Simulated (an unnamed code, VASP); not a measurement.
MgS in VASP and in the unnamed code

The input POSCAR:

```
MgS
1.0
    0.0000000000      2.6015179362      2.6015179362
    2.6015179362      0.0000000000      2.6015179362
    2.6015179362      2.6015179362      0.0000000000
Mg S
1 1
Direct
    0.0000000000      0.0000000000      0.0000000000
    0.5000000000      0.5000000000      0.5000000000
```

INCAR.step1

```
SYSTEM = MgS
PREC     = Accurate       ! precision mode
ENCUT    = 520            ! plane-wave cutoff, eV
EDIFF    = 1E-5           ! SCF threshold, eV
ISMEAR   = 0              ! smearing method
SIGMA    = 0.01           ! smearing width, eV
LREAL    = .FALSE.        ! projectors in reciprocal space
LASPH    = .TRUE.         ! aspherical terms in the spheres
NELM     = 100            ! most SCF steps
ALGO     = Normal         ! electronic algorithm
ISIF     = 2              ! what is computed and relaxed
LWAVE    = .TRUE.         ! write WAVECAR
LCHARG   = .FALSE.        ! write CHGCAR
NBANDS   = 11             ! bands
GGA      = PE             ! functional
```

The input INCAR.step2:

```
SYSTEM = MgS
PREC     = Accurate       ! precision mode
ENCUT    = 520            ! plane-wave cutoff, eV
EDIFF    = 1E-6           ! SCF threshold, eV
ISMEAR   = 0              ! smearing method
SIGMA    = 0.01           ! smearing width, eV
LREAL    = .FALSE.        ! projectors in reciprocal space
LASPH    = .TRUE.         ! aspherical terms in the spheres
NELM     = 100            ! most SCF steps
ALGO     = Normal         ! electronic algorithm
ISIF     = 2              ! what is computed and relaxed
LWAVE    = .FALSE.        ! write WAVECAR
LCHARG   = .FALSE.        ! write CHGCAR
GGA      = PE             ! functional
LHFCALC  = .TRUE.         ! exact exchange
AEXX     = 0.25           ! exact-exchange fraction
PRECFOCK = Normal       
NBANDS   = 11             ! bands
ISTART   = 1
```

KPOINTS

```
Automatic mesh
0
G
  6 6 6
  0 0 0
```

Input for the unnamed code:

```yaml
crystal:
  lattice:
    - [0.0, 2.6015179362, 2.6015179362]
    - [2.6015179362, 0.0, 2.6015179362]
    - [2.6015179362, 2.6015179362, 0.0]
  atoms:
    - { symbol: Mg, position: [0.0, 0.0, 0.0] }
    - { symbol: S, position: [0.5, 0.5, 0.5] }
kpoints:
  mp_grid: { grid: [6, 6, 6] }
  band_path:
    path:
      - [0.0, 0.0, 0.0]
      - [0.5, 0.0, 0.5]
      - [0.625, 0.25, 0.625]
      - [0.375, 0.375, 0.75]
      - [0.5, 0.5, 0.5]
      - [0.5, 0.25, 0.75]
      - [0.0, 0.5, 0.5]
    npoints: 1
hamiltonian:
  xc: pbe0
scf:
  occupations: { method: fixed }
  n_extra_bands: 4
output:
  forces: true
  stress: true
  eigenvalues: true
```

Alike in both runs: task single point; functional PBE0; k mesh 6 × 6 × 6; no spin polarisation.

|  | VASP | unnamed code |
| --- | --- | --- |
| version | VASP 6.6.1 | unnamed code |
| potentials or method | VASP PAW PBE potentials, release 64 (Mg, S) | plane waves, PAW |
| plane-wave cutoff (eV) | 520 | 420 |
| occupations | gaussian, width 0.01 eV | fixed |
| valence electrons in the cell | 8 | 16 |

|  | VASP | unnamed code | unnamed code less VASP |
| --- | --- | --- | --- |
| gap on the k mesh at the Fermi level (eV) | 4.49 | 4.53 | +0.038 |
| pressure (GPa) | -0.7 | -0.4 | +0.37 |

VASP's potentials hold 8 valence electrons a cell and the unnamed code's 16, so a difference there can come from the potentials and not from the codes. The unnamed code's warnings: stress exchange threshold loose, stress scf threshold loose.

Run times:

- unnamed code: 41 s of wall time on 2 threads of an Intel Xeon Platinum 8259CL (Skylake/Cascade Lake), started by `dft run input.yaml --threads 2 --pin off --max-ram 2211MiB --backend cpu --events-out ev --progress --plain --runs-dir out`.

Each run was timed once on a host shared with other jobs, which can slow it. A run may also have computed things that aren't shown. The unnamed code was a development build.
